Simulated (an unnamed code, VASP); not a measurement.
## Ni in VASP and in the unnamed code

```
CELL_PARAMETERS angstrom
3.92776 0.00000 0.00000
-1.96388 3.40154 0.00000
0.00000 0.00000 2.37864
ATOMIC_POSITIONS crystal
Ni 0.00000 0.00000 0.00000
Ni 0.33333 0.66667 0.50000
Ni 0.66667 0.33333 0.50000
```

Alike in both runs: task single point; functional PBEsol; k mesh 12 × 12 × 17; occupations fermi-dirac, width 0.05 eV; collinear spin.

|  | VASP | unnamed code |
| --- | --- | --- |
| version | VASP 6.6.1 | unnamed code |
| potentials or method | VASP PAW PBE potentials, release 64 (Ni) | plane waves (420 eV) with PAW, scalar-relativistic |
| plane-wave cutoff (eV) | 520 | 420 |
| valence electrons in the cell | 30 | 54 |

The unnamed code gave:

| Quantity | Value |
| --- | --- |
| net moment per atom (μB) | 0.62 |
| size of the moment on the site where the two differ most (μB) | 0.62 |

Task: Estimate VASP's values.

Result: net moment per atom (μB): 0.61; size of the moment on the site where the two differ most (μB): 0.58.

VASP's potentials were made for PBE, not for PBEsol, and the unnamed code warns of the same on its side. Site moments also hang on the region over which each program counts them. VASP's potentials hold 30 valence electrons a cell and the unnamed code's 54, so a difference there can come from the potentials and not from the codes.
